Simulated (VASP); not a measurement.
# CS2 in VASP: single point with PBE+D3(BJ)

Aim: the single point of CS2 with PBE+D3(BJ).

All numbers are computed with VASP 6.6.1; they aren't measurements. Logs are shortened: lines on timing, memory, paths and dates and some standing lists are left out, and cuts for length are marked.

**1. The cell of the first run**

The cell holds a disordered packing, 24 atoms: a = 9.583 Å, b = 9.583 Å, c = 9.583 Å, α = 90.00°, β = 90.00°, γ = 90.00°.

**2. Single point, PBE+D3(BJ)**

INCAR reads:

```
PREC = Accurate
ENCUT = 1000
EDIFF = 1E-6
ISMEAR = -1
SIGMA = 0.05
LREAL = Auto
LASPH = True
NELM = 120
ALGO = Normal
ISIF = 2
LWAVE = False
LCHARG = True
GGA = PE
IVDW = 12
LELF = True
LVHAR = True
NBANDS = 82
GGA_COMPAT = False
```

KPOINTS reads:

```
regular mesh
0
Gamma
  1 1 1
```

POSCAR reads:

```
CS2
1.0
    9.5828400000      0.0000000000      0.0000000000
    0.0000000000      9.5828400000      0.0000000000
    0.0000000000      0.0000000000      9.5828400000
S C
16 8
Direct
    0.0424404456      0.9481114158      0.9093859440
    0.2222827471      0.7461566717      0.7265487058
    0.4219208502      0.4686919535      0.4298099520
    0.5102767029      0.5095566659      0.1111361559
    0.8669872397      0.9706934479      0.5330570061
    0.5967228922      0.7874805381      0.5711772293
    0.7249729725      0.4916600924      0.7635210439
    0.7467827909      0.2320502064      0.9549778563
    0.9295261113      0.5888650964      0.0244812603
    1.1699558795      0.3949559838      0.1290953413
    0.3371130062      0.8699299999      0.1771917302
    0.6445166569      0.9458052101      0.1256203798
    0.7522195925      0.3129239349      0.3275751239
    0.9512837530      0.5488247743      0.4367181337
    0.1519695623      0.3429150440      0.7370466375
    0.4403078837      0.1937630181      0.6870301497
    0.1314745942      0.8516264489      0.8172420702
    0.4652065567      0.4901156651      0.2694503926
    0.7333838403      0.8774329948      0.5531971733
    0.7447583389      0.3573157853      0.8549344453
    1.0491148762      0.4882477428      0.0687165809
    0.4924010001      0.9006411460      0.1531591887
    0.8472123087      0.4327735828      0.3822875056
    0.2933577102      0.2652762647      0.7120018700
```

Potentials or basis: VASP PAW PBE potentials, release 64 (S, C_h).

Run with:

```console
$ cat potpaw_PBE.64/S/POTCAR potpaw_PBE.64/C_h/POTCAR > POTCAR
$ mpirun -np 1 vasp_gam > vasp.out
```

OUTCAR:

```text
PREC = Accurate
   ENCUT = 1000
   EDIFF = 1E-6
   ISMEAR = -1
   LREAL = Auto
   LASPH = True
   NELM = 120
   ISIF = 2
   GGA = PE
   IVDW = 12
 IVDW          = 12

 ion  position               nearest neighbor table
   1  0.042  0.948  0.909-  17 1.54
   2  0.222  0.746  0.727-  17 1.59
   3  0.422  0.469  0.430-  18 1.60
   4  0.510  0.510  0.111-  18 1.59
   5  0.867  0.971  0.533-  19 1.57
   6  0.597  0.787  0.571-  19 1.58
[... 8 lines left out ...]
  15  0.152  0.343  0.737-  24 1.56
  16  0.440  0.194  0.687-  24 1.58
  17  0.131  0.852  0.817-   1 1.54   2 1.59
  18  0.465  0.490  0.269-   4 1.59   3 1.60
  19  0.733  0.877  0.553-   5 1.57   6 1.58
  20  0.745  0.357  0.855-   8 1.54   7 1.57
  21  0.049  0.488  0.069-   9 1.56  10 1.57
  22  0.492  0.901  0.153-  11 1.53  12 1.54
  23  0.847  0.433  0.382-  13 1.56  14 1.58
  24  0.293  0.265  0.712-  15 1.56  16 1.58

  LATTYP: Found a simple cubic cell.
 ALAT       =     9.5828400000

  Lattice vectors:

 A1 = (   9.5828400000,   0.0000000000,   0.0000000000)
 A2 = (   0.0000000000,   9.5828400000,   0.0000000000)
 A3 = (   0.0000000000,   0.0000000000,   9.5828400000)

Analysis of symmetry for initial positions (statically):
=====================================================================
 Subroutine PRICEL returns:
 Original cell was already a primitive cell.

 Routine SETGRP: Setting up the symmetry group for a
 simple cubic supercell.

 Subroutine GETGRP returns: Found  1 space group operations
 (whereof  1 operations were pure point group operations)
 out of a pool of 48 trial point group operations.

The static configuration has the point symmetry C_1 .

Analysis of symmetry for dynamics (positions and initial velocities):
=====================================================================
 Subroutine PRICEL returns:
 Original cell was already a primitive cell.

 Routine SETGRP: Setting up the symmetry group for a
 simple cubic supercell.

 Subroutine GETGRP returns: Found  1 space group operations
 (whereof  1 operations were pure point group operations)
 out of a pool of 48 trial point group operations.

The dynamic configuration has the point symmetry C_1 .

 Subroutine INISYM returns: Found  1 space group operations
 (whereof  1 operations are pure point group operations),
 and found     1 'primitive' translations

----------------------------------------------------------------------------------------

                                     Primitive cell

  volume of cell :     880.0001

  direct lattice vectors                    reciprocal lattice vectors
     9.582840000  0.000000000  0.000000000     0.104353198  0.000000000  0.000000000
     0.000000000  9.582840000  0.000000000     0.000000000  0.104353198  0.000000000
     0.000000000  0.000000000  9.582840000     0.000000000  0.000000000  0.104353198

  length of vectors
     9.582840000  9.582840000  9.582840000     0.104353198  0.104353198  0.104353198

  position of ions in fractional coordinates (direct lattice)
     0.042440446  0.948111416  0.909385944
     0.222282747  0.746156672  0.726548706
     0.421920850  0.468691953  0.429809952
     0.510276703  0.509556666  0.111136156
     0.866987240  0.970693448  0.533057006
     0.596722892  0.787480538  0.571177229
[... 16 lines left out ...]
     0.847212309  0.432773583  0.382287506
     0.293357710  0.265276265  0.712001870

  ion indices of the primitive-cell ions
   primitive index   ion index
                 1           1
                 2           2
                 3           3
                 4           4
                 5           5
                 6           6
[... 16 lines left out ...]
                23          23
                24          24

----------------------------------------------------------------------------------------

 KPOINTS: regular mesh

Automatic generation of k-mesh.
 Grid dimensions read from file:
 generate k-points for:    1    1    1

 Generating k-lattice:

  Cartesian coordinates                     Fractional coordinates (reciprocal lattice)
     0.104353198  0.000000000  0.000000000     1.000000000  0.000000000  0.000000000
     0.000000000  0.104353198  0.000000000     0.000000000  1.000000000  0.000000000
     0.000000000  0.000000000  0.104353198     0.000000000  0.000000000  1.000000000

  Length of vectors
     0.104353198  0.104353198  0.104353198

  Shift w.r.t. Gamma in fractional coordinates (k-lattice)
     0.000000000  0.000000000  0.000000000

 Subroutine IBZKPT returns following result:
 ===========================================

 Found      1 irreducible k-points:

 Following reciprocal coordinates:
            Coordinates               Weight
  0.000000  0.000000  0.000000      1.000000
   k-points           NKPTS =      1   k-points in BZ     NKDIM =      1   number of bands    NBANDS=     82
   number of dos      NEDOS =    301   number of ions     NIONS =     24
   total plane-waves  NPLWV = ******
   dimension x,y,z NGX =   100 NGY =  100 NGZ =  100
   dimension x,y,z NGXF=   200 NGYF=  200 NGZF=  200
   ions per type =              16   8
   NGX,Y,Z   is equivalent  to a cutoff of  17.35, 17.35, 17.35 a.u.
   NGXF,Y,Z  is equivalent  to a cutoff of  34.70, 34.70, 34.70 a.u.
 SYSTEM =  unknown system
   PREC   = accura    normal or accurate (medium, high low for compatibility)
   ISTART =      0    job   : 0-new  1-cont  2-samecut
   ICHARG =      2    charge: 1-file 2-atom 10-const
   ISPIN  =      1    spin polarized calculation?
   LNONCOLLINEAR =      F non collinear calculations
   LSORBIT =      F    spin-orbit coupling
   LASPH  =      T    aspherical Exc in radial PAW
   ENCUT  = 1000.0 eV  73.50 Ry    8.57 a.u.  24.71 24.71 24.71*2*pi/ulx,y,z
   NELM   =    120;   NELMIN=  2; NELMDL= -5     # of ELM steps
   EDIFF  = 0.1E-05   stopping-criterion for ELM
   LREAL  =      T    real-space projection
   EDIFFG = 0.1E-04   stopping-criterion for IOM
   NSW    =      0    number of steps for IOM
   IBRION =     -1    ionic relax: 0-MD 1-quasi-New 2-CG
   NFREE  =      0    steps in history (QN), initial steepest desc. (CG)
   ISIF   =      2    stress and relaxation
   ISYM   =      2    0-nonsym 1-usesym 2-fastsym
   POTIM  = 0.5000    time-step for ionic-motion
   TEBEG  =    0.0;   TEEND  =   0.0 temperature during run
   PSTRESS=    0.0 pullay stress
   NELECT =     128.0000    total number of electrons
   NUPDOWN=      -1.0000    fix difference up-down
   EMIN   =  10.00;   EMAX   =-10.00  energy-range for DOS
   EFERMI =   0.00;   METHOD = LEGACY
   ISMEAR =    -1;   SIGMA  =   0.05  broadening in eV -4-tet -1-fermi 0-gaus
   EFERMI_NEDOS =   21; number of points for ismear=-14 and -15
   IALGO  =     38    algorithm
   IMIX   =      4    mixing-type and parameters
     AMIX     =   0.40;   BMIX     =  1.00
     AMIX_MAG =   1.60;   BMIX_MAG =  1.00
  volume/ion in A,a.u.               =      36.67       247.44
  Fermi-wavevector in a.u.,A,eV,Ry     =   0.860962  1.626982 10.085391  0.741255
  Thomas-Fermi vector in A             =   1.978545
   LORBIT       =      0    0 simple, 1 ext, 2 COOP (PROOUT), +10 PAW based schemes
   GGA     = PE    functional components
   LHFCALC =     F    Hartree Fock is set to
   AEXX    =    0.0000 exact exchange contribution
   IVDW    =    12    specifies the selected vdW correction
   LEPSILON=     F    determine dielectric tensor
   LRPA    =     F    only Hartree local field effects (RPA)
 non-spin polarized calculation
  energy-cutoff  :     1000.00
  volume of cell :      880.00
 maximum number of plane-waves:     31539
 NGX is ok and might be reduce to    98

 number of electron     128.0000000 magnetization

 Free energy of the ion-electron system (eV)
  ---------------------------------------------------
  ext. energy  EPLUGINS =         0.00000000
  ---------------------------------------------------
  free energy    TOTEN  =      -132.84197088 eV

  energy without entropy =     -132.84197088  energy(sigma->0) =     -132.84197088

 E-fermi :  -0.7901     XC(G=0):  -6.0703

 val. band max:       -2.0126523232   @ k =   0.0000   0.0000   0.0000
 cond. band min:       1.0526002467   @ k =   0.0000   0.0000   0.0000
 fundamental gap:      3.0652525699
 Fermi energy:        -0.7901106321

 k-point     1 :       0.0000    0.0000    0.0000
  band No.  band energies     occupation
      1     -17.1950      2.00000
      2     -17.1466      2.00000
      3     -17.0275      2.00000
      4     -16.8984      2.00000
      5     -16.8704      2.00000
      6     -16.8405      2.00000
[... 68 lines left out ...]
     75       1.5945      0.00000
     76       1.6284      0.00000
 [bands above 76 left out]

------------------------ aborting loop because EDIFF is reached ----------------------------------------

 Edisp (eV)   -2.61719

 E8    (eV) :    -0.8766

  FORCE on cell =-STRESS in cart. coord.  units (eV):
  Direction    XX          YY          ZZ          XY          YZ          ZX
  --------------------------------------------------------------------------------------
  -------------------------------------------------------------------------------------
  Total      -4.55300    -4.14097    -6.74311     0.54145    -0.58623     1.81791
  in kB      -8.28945    -7.53929   -12.27688     0.98580    -1.06732     3.30979
  external pressure =       -9.37 kB  Pullay stress =        0.00 kB

 VOLUME and BASIS-vectors are now :
 -----------------------------------------------------------------------------
  energy-cutoff  :     1000.00
  volume of cell :      880.00
      direct lattice vectors                 reciprocal lattice vectors
     9.582840000  0.000000000  0.000000000     0.104353198  0.000000000  0.000000000
     0.000000000  9.582840000  0.000000000     0.000000000  0.104353198  0.000000000
     0.000000000  0.000000000  9.582840000     0.000000000  0.000000000  0.104353198

 POSITION                                       TOTAL-FORCE (eV/Angst)
 -----------------------------------------------------------------------------------
      0.40670      9.08560      8.71450        -0.389849      0.592346      0.335864
      2.13010      7.15030      6.96240        -0.801703      0.974123      0.746962
      4.04320      4.49140      4.11880         0.437701      0.297545     -2.088474
      4.88990      4.88300      1.06500        -0.380472     -0.141173      1.496487
      8.30820      9.30200      5.10820        -0.682242     -0.514985      0.132006
      5.71830      7.54630      5.47350         0.846306      0.544637     -0.114570
[... 16 lines left out ...]
      8.11870      4.14720      3.66340         0.875286      0.538082      0.360836
      2.81120      2.54210      6.82300         0.740216     -0.188676     -0.074885
 -----------------------------------------------------------------------------------
    total drift:                                0.020364      0.018188     -0.026719

  FREE ENERGIE OF THE ION-ELECTRON SYSTEM (eV)
  ---------------------------------------------------
  free  energy   TOTEN  =      -135.4591584115 eV

  energy  without entropy=     -135.4591584114  energy(sigma->0) =     -135.45915841
```

Wall time 7.2 min (1 thread of Intel Xeon Platinum 8259CL at 2.50GHz (Skylake/Cascade Lake), shared host); peak memory 1.6 GiB.

What came out:

- Free energy: -135.4592 eV
- Pressure: -0.9 GPa
- Largest force: 2.280 eV/Å
- Dispersion energy per atom: -0.109 eV

Forces on the atoms (eV/Å):
```
S   -0.390  0.592  0.336
S   -0.802  0.974  0.747
S    0.438  0.298 -2.088
S   -0.380 -0.141  1.496
S   -0.682 -0.515  0.132
S    0.846  0.545 -0.115
S    0.162 -0.579 -0.042
S    0.274 -0.704  0.371
S    0.215 -0.051  0.027
S   -0.749  0.285 -0.511
S   -0.967 -0.408  0.213
S    0.826 -0.120 -0.022
S    0.165  0.117  0.160
S   -0.810 -0.716 -0.337
S    0.388 -0.276 -0.118
S   -1.187  0.386  0.211
C    1.238 -1.542 -1.135
C   -0.063  0.027  0.511
C   -0.187  0.032 -0.050
C   -0.562  1.207 -0.665
C    0.496 -0.176  0.689
C    0.116  0.416 -0.098
C    0.875  0.538  0.361
C    0.740 -0.189 -0.075
```

Caveat: the k points lie up to 0.66 Å⁻¹ apart; the atoms stand as in a frame of molecular dynamics.
